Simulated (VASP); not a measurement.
# NbH8 (I4/mmm) in VASP: further runs, part 2 of 2

VASP 6.6.1. The steps go on from the part before.

### 3 Single point, PBE

The input, INCAR:

```
ALGO = Fast ; EDIFF = 1E-6
ENCUT = 520 ; GGA = PE
ISIF = 2 ; ISMEAR = 0
LASPH = True ; LCHARG = False
LREAL = False ; LWAVE = False
NBANDS = 20 ; NELM = 100
PREC = Accurate ; SIGMA = 0.1
```

The input, KPOINTS:

```
k-points
0
Gamma
  14 14 14
```

The input, POSCAR:

```
NbH8
1.0
   -3.5397860204      3.5397860204      1.4251052117
    3.5397860204     -3.5397860204      1.4251052117
    3.5397860204      3.5397860204     -1.4251052117
Nb H
1 8
Direct
    0.0000000000      0.0000000000      0.0000000000
    0.3614767519      0.3614767519      0.7229535038
    0.3614767519      0.6385232481      0.0000000000
    0.6385232481      0.6385232481      0.2770464962
    0.6385232481      0.3614767519      0.0000000000
    0.0000000000      0.2611367851      0.2611367851
    0.2611367851      0.0000000000      0.2611367851
    0.0000000000      0.7388632149      0.7388632149
    0.7388632149      0.0000000000      0.7388632149
```

Potentials or basis: VASP PAW PBE potentials, release 64 (Nb_sv, H).

On the command line:

```bash
cat potpaw_PBE.64/Nb_sv/POTCAR potpaw_PBE.64/H/POTCAR > POTCAR
mpirun -np 1 vasp_std > vasp.out
```

OUTCAR:

```text
EDIFF = 1E-6
   ENCUT = 520
   GGA = PE
   ISIF = 2
   ISMEAR = 0
   LASPH = True
   LREAL = False
   NELM = 100
   PREC = Accurate

 ion  position               nearest neighbor table
   1  0.000  0.000  0.000-   6 1.85   7 1.85   8 1.85   9 1.85
   2  0.361  0.361  0.723-
   3  0.361  0.639  0.000-
   4  0.639  0.639  0.277-
   5  0.639  0.361  0.000-
   6  0.000  0.261  0.261-   1 1.85
   7  0.261  0.000  0.261-   1 1.85
   8  0.000  0.739  0.739-   1 1.85
   9  0.739  0.000  0.739-   1 1.85

  LATTYP: Found a body centered tetragonal cell.
 ALAT       =     7.0795720408
 C/A-ratio  =     0.4025964291

  Lattice vectors:

 A1 = (  -3.5397860204,   3.5397860204,   1.4251052117)
 A2 = (   3.5397860204,  -3.5397860204,   1.4251052117)
 A3 = (   3.5397860204,   3.5397860204,  -1.4251052117)

Analysis of symmetry for initial positions (statically):
=====================================================================
 Subroutine PRICEL returns:
 Original cell was already a primitive cell.

 Routine SETGRP: Setting up the symmetry group for a
 body centered tetragonal supercell.

 Subroutine GETGRP returns: Found 16 space group operations
 (whereof 16 operations were pure point group operations)
 out of a pool of 16 trial point group operations.

The static configuration has the point symmetry D_4h.

Analysis of symmetry for dynamics (positions and initial velocities):
=====================================================================
 Subroutine PRICEL returns:
 Original cell was already a primitive cell.

 Routine SETGRP: Setting up the symmetry group for a
 body centered tetragonal supercell.

 Subroutine GETGRP returns: Found 16 space group operations
 (whereof 16 operations were pure point group operations)
 out of a pool of 16 trial point group operations.

The dynamic configuration has the point symmetry D_4h.

 Subroutine INISYM returns: Found 16 space group operations
 (whereof 16 operations are pure point group operations),
 and found     1 'primitive' translations

----------------------------------------------------------------------------------------

                                     Primitive cell

  volume of cell :      71.4268

  direct lattice vectors                    reciprocal lattice vectors
    -3.539786020  3.539786020  1.425105212     0.000000000  0.141251476  0.350851289
     3.539786020 -3.539786020  1.425105212     0.141251476  0.000000000  0.350851289
     3.539786020  3.539786020 -1.425105212     0.141251476  0.141251476  0.000000000

  length of vectors
     5.204910663  5.204910663  5.204910663     0.378217670  0.378217670  0.199759753

  position of ions in fractional coordinates (direct lattice)
     0.000000000  0.000000000  0.000000000
     0.361476752  0.361476752  0.722953504
     0.361476752  0.638523248  0.000000000
     0.638523248  0.638523248  0.277046496
     0.638523248  0.361476752  0.000000000
     0.000000000  0.261136785  0.261136785
     0.261136785  0.000000000  0.261136785
[... 45 lines left out ...]
  0.142857  0.000000  0.000000      8.000000
  0.214286  0.000000 -0.000000      8.000000
  0.285714  0.000000  0.000000      8.000000
  0.357143  0.000000 -0.000000      8.000000
[... 16 lines left out ...]
  0.214286  0.142857 -0.000000     16.000000
  0.285714  0.142857 -0.000000     16.000000
 [... further k-points ...]
   k-points           NKPTS =    244   k-points in BZ     NKDIM =    244   number of bands    NBANDS=     20
   number of dos      NEDOS =    301   number of ions     NIONS =      9
   total plane-waves  NPLWV =  64000
   dimension x,y,z NGX =    40 NGY =   40 NGZ =   40
   dimension x,y,z NGXF=    80 NGYF=   80 NGZF=   80
   ions per type =               1   8
   NGX,Y,Z   is equivalent  to a cutoff of  12.78, 12.78, 12.78 a.u.
   NGXF,Y,Z  is equivalent  to a cutoff of  25.55, 25.55, 25.55 a.u.
 SYSTEM =  unknown system
   PREC   = accura    normal or accurate (medium, high low for compatibility)
   ISTART =      0    job   : 0-new  1-cont  2-samecut
   ICHARG =      2    charge: 1-file 2-atom 10-const
   ISPIN  =      1    spin polarized calculation?
   LNONCOLLINEAR =      F non collinear calculations
   LSORBIT =      F    spin-orbit coupling
   LASPH  =      T    aspherical Exc in radial PAW
   ENCUT  =  520.0 eV  38.22 Ry    6.18 a.u.   9.68  9.68  9.68*2*pi/ulx,y,z
   NELM   =    100;   NELMIN=  2; NELMDL= -5     # of ELM steps
   EDIFF  = 0.1E-05   stopping-criterion for ELM
   LREAL  =      F    real-space projection
   EDIFFG = 0.1E-04   stopping-criterion for IOM
   NSW    =      0    number of steps for IOM
   IBRION =     -1    ionic relax: 0-MD 1-quasi-New 2-CG
   NFREE  =      0    steps in history (QN), initial steepest desc. (CG)
   ISIF   =      2    stress and relaxation
   ISYM   =      2    0-nonsym 1-usesym 2-fastsym
   POTIM  = 0.5000    time-step for ionic-motion
   TEBEG  =    0.0;   TEEND  =   0.0 temperature during run
   PSTRESS=    0.0 pullay stress
   NELECT =      21.0000    total number of electrons
   NUPDOWN=      -1.0000    fix difference up-down
   EMIN   =  10.00;   EMAX   =-10.00  energy-range for DOS
   EFERMI =   0.00;   METHOD = LEGACY
   ISMEAR =     0;   SIGMA  =   0.10  broadening in eV -4-tet -1-fermi 0-gaus
   EFERMI_NEDOS =   21; number of points for ismear=-14 and -15
   IALGO  =     68    algorithm
   IMIX   =      4    mixing-type and parameters
     AMIX     =   0.40;   BMIX     =  1.00
     AMIX_MAG =   1.60;   BMIX_MAG =  1.00
  volume/ion in A,a.u.               =       7.94        53.56
  Fermi-wavevector in a.u.,A,eV,Ry     =   1.088582  2.057121 16.123036  1.185010
  Thomas-Fermi vector in A             =   2.224766
   LORBIT       =      0    0 simple, 1 ext, 2 COOP (PROOUT), +10 PAW based schemes
   GGA     = PE    functional components
   LHFCALC =     F    Hartree Fock is set to
   AEXX    =    0.0000 exact exchange contribution
   IVDW    =     0    specifies the selected vdW correction
   LEPSILON=     F    determine dielectric tensor
   LRPA    =     F    only Hartree local field effects (RPA)
 non-spin polarized calculation
 RMM-DIIS sequential band-by-band and
 Gauss-broadening in eV      SIGMA  =   0.10
  energy-cutoff  :      520.00
  volume of cell :       71.43
 maximum number of plane-waves:      1953
   NGX = 19   NGY = 19   NGZ = 19

 number of electron      21.0000004 magnetization

 Free energy of the ion-electron system (eV)
  ---------------------------------------------------
  ext. energy  EPLUGINS =         0.00000000
  ---------------------------------------------------
  free energy    TOTEN  =       -32.17818333 eV

  energy without entropy =      -32.17065636  energy(sigma->0) =      -32.17441984

 E-fermi :   0.3701     XC(G=0):  -8.6642

 val. band max:        0.3664660114   @ k =  -0.0714  -0.2857   0.0714
 cond. band min:       0.3810896190   @ k =  -0.0714  -0.2143   0.0714
 fundamental gap:      0.0146236076
 Fermi energy:         0.3701352658

 k-point     1 :       0.0000    0.0000    0.0000
  band No.  band energies     occupation
      1     -53.5543      2.00000
      2     -29.7029      2.00000
      3     -29.7029      2.00000
      4     -29.1938      2.00000
      5      -7.7127      2.00000
      6      -2.9072      2.00000
[... 541 lines left out ...]
     19       9.5380      0.00000
     20      10.5299      0.00000

 [... further k-points ...]

------------------------ aborting loop because EDIFF is reached ----------------------------------------

  FORCE on cell =-STRESS in cart. coord.  units (eV):
  Direction    XX          YY          ZZ          XY          YZ          ZX
  --------------------------------------------------------------------------------------
  -------------------------------------------------------------------------------------
  Total       -0.1237309     -0.1237309     -0.1516500      0.0000000      0.0000000      0.0000000
  in kB       -2.7754146     -2.7754146     -3.4016682      0.0000000      0.0000000      0.0000000
  external PRESSURE =      -2.9841658 kB  Pullay stress =       0.0000000 kB

 VOLUME and BASIS-vectors are now :
 -----------------------------------------------------------------------------
  energy-cutoff  :      520.00
  volume of cell :       71.43
      direct lattice vectors                 reciprocal lattice vectors
    -3.539786020  3.539786020  1.425105212     0.000000000  0.141251476  0.350851289
     3.539786020 -3.539786020  1.425105212     0.141251476  0.000000000  0.350851289
     3.539786020  3.539786020 -1.425105212     0.141251476  0.141251476  0.000000000

 POSITION                                       TOTAL-FORCE (eV/Angst)
 -----------------------------------------------------------------------------------
      0.00000      0.00000      0.00000        -0.000000      0.000000     -0.000000
      2.55910      2.55910      0.00000         0.003355      0.003355     -0.000000
      0.98069     -0.98069      1.42511        -0.003355      0.003355     -0.000000
      0.98069      0.98069      1.42511        -0.003355     -0.003355      0.000000
     -0.98069      0.98069      1.42511         0.003355     -0.003355      0.000000
      1.84874      0.00000      0.00000        -0.005511      0.000000     -0.000000
      0.00000      1.84874      0.00000        -0.000000     -0.005511     -0.000000
      5.23084      0.00000      0.00000         0.005511      0.000000      0.000000
      0.00000      5.23084      0.00000        -0.000000      0.005511      0.000000
 -----------------------------------------------------------------------------------
    total drift:                               -0.000000      0.000000      0.000000

  FREE ENERGIE OF THE ION-ELECTRON SYSTEM (eV)
  ---------------------------------------------------
  free  energy   TOTEN  =       -32.1781833279 eV

  energy  without entropy=      -32.1706563612  energy(sigma->0) =      -32.17441984
```

Run time: 17 min. Hardware: 1 thread of Oxide Virtual Turin-like, shared host; peak memory 0.43 GiB.

What came out:

```yaml
Free_energy: -32.1782 eV
Pressure: -0.3 GPa
Largest_force: 0.006 eV/Å
Band_gap_on_the_k_mesh: zero (an odd number of electrons rules out a gap without spin polarisation)
```

Forces on the atoms (eV/Å):
```
Nb   0.000  0.000  0.000
H    0.003  0.003  0.000
H   -0.003  0.003  0.000
H   -0.003 -0.003  0.000
H    0.003 -0.003  0.000
H   -0.006  0.000  0.000
H    0.000 -0.006  0.000
H    0.006  0.000  0.000
H    0.000  0.006  0.000
```

Caveat: an odd number of electrons without spin polarisation forces a metal; a magnetic or distorted state may lie lower.
